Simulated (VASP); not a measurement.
A run of VASP 6.6.1:

File INCAR:

```
  PREC = Accurate
  ENCUT = 500
  EDIFF = 1E-6
  ISMEAR = 0
  SIGMA = 0.1
  LREAL = F
  LASPH = T
  NELM = 120
  ALGO = Normal
  ISIF = 2
  LWAVE = F
  LCHARG = T
  LELF = T
  LVHAR = T
  NBANDS = 16
  GGA_COMPAT = F
```

File KPOINTS:

```
regular mesh
0
Gamma
  14 14 14
```

File POSCAR:

```
AlRu
1.0
    3.0399780197      0.0000000000      0.0000000000
    0.0000000000      3.0399780197      0.0000000000
    0.0000000000      0.0000000000      3.0399780197
Al Ru
1 1
Direct
    0.0000000000      0.0000000000      0.0000000000
    0.5000000000      0.5000000000      0.5000000000
```

Potentials or basis: VASP PAW LDA potentials, release 64 (Al, Ru_pv).

Run with:

```sh
$ cat potpaw_LDA.64/Al/POTCAR potpaw_LDA.64/Ru_pv/POTCAR > POTCAR
$ mpirun -np 1 vasp_std > vasp.out
```

Hardware: 1 thread of Intel Xeon 8481C, on a shared host.

Q: Estimate the wall time of this run.

A: Wall time 24 s on 1 thread of Intel Xeon 8481C, with other jobs on the host, peak memory 0.16 GiB. Counts: scf iterations 11, k points 120.
